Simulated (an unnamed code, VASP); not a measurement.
MgZr2O3 in VASP and in the unnamed code

```
CELL_PARAMETERS angstrom
2.47401 -2.47561 0.00000
2.47401 2.47561 0.00000
0.00000 0.00000 9.04758
ATOMIC_POSITIONS crystal
Mg 0.00000 0.00000 0.00000
Zr 0.50000 0.50000 0.00000
Zr 0.00000 0.00000 0.50000
O 0.50000 0.50000 0.21466
O 0.50000 0.50000 0.78534
O 0.50000 0.50000 0.50000
```

Alike in both runs: functional PBE; k mesh 4 × 4 × 2; occupations gaussian, width 0.15 eV; no spin polarisation.

The unnamed code relaxed the structure, and its values are those at the end. VASP's run is a single point on that final structure, the one shown.

```csv
,VASP,unnamed code
version,VASP 6.6.1,unnamed code
potentials or method,"VASP PAW PBE potentials, release 64 (Mg, Zr_sv, O)","scalar-relativistic, plane waves, PAW"
plane-wave cutoff (eV),600,420
valence electrons in the cell,44,52
```

The unnamed code gave:

| Quantity | Value |
| --- | --- |
| gap on the k mesh at the Fermi level (eV) | none |
| pressure (GPa) | 0.4 |
| rms of the force components (eV/Å) | 0.004 |

Question: Estimate VASP's values.

Answer: gap on the k mesh at the Fermi level (eV): none; pressure (GPa): 0.5; rms of the force components (eV/Å): 0.032.

A gap of «none» marks a metal or a gap that the smearing closes. The functional is the same, so the differences come from potentials, cutoffs and numerics. VASP's potentials hold 44 valence electrons a cell and the unnamed code's 52, so a difference there can come from the potentials and not from the codes.

The k mesh is coarse, so the values compare programs but aren't converged.

Run times:

- unnamed code: 28 s of wall time on 1 thread of an Intel Xeon at 2.7 GHz, started by `dft run input.yaml --threads 1 --pin off --max-ram 2560MiB --backend cpu --events-out ev --progress --plain --runs-dir out`.

Each run was timed once on a host shared with other jobs, which can slow it. The unnamed code's time covers its whole relaxation, of 9 steps. The unnamed code was a development build.
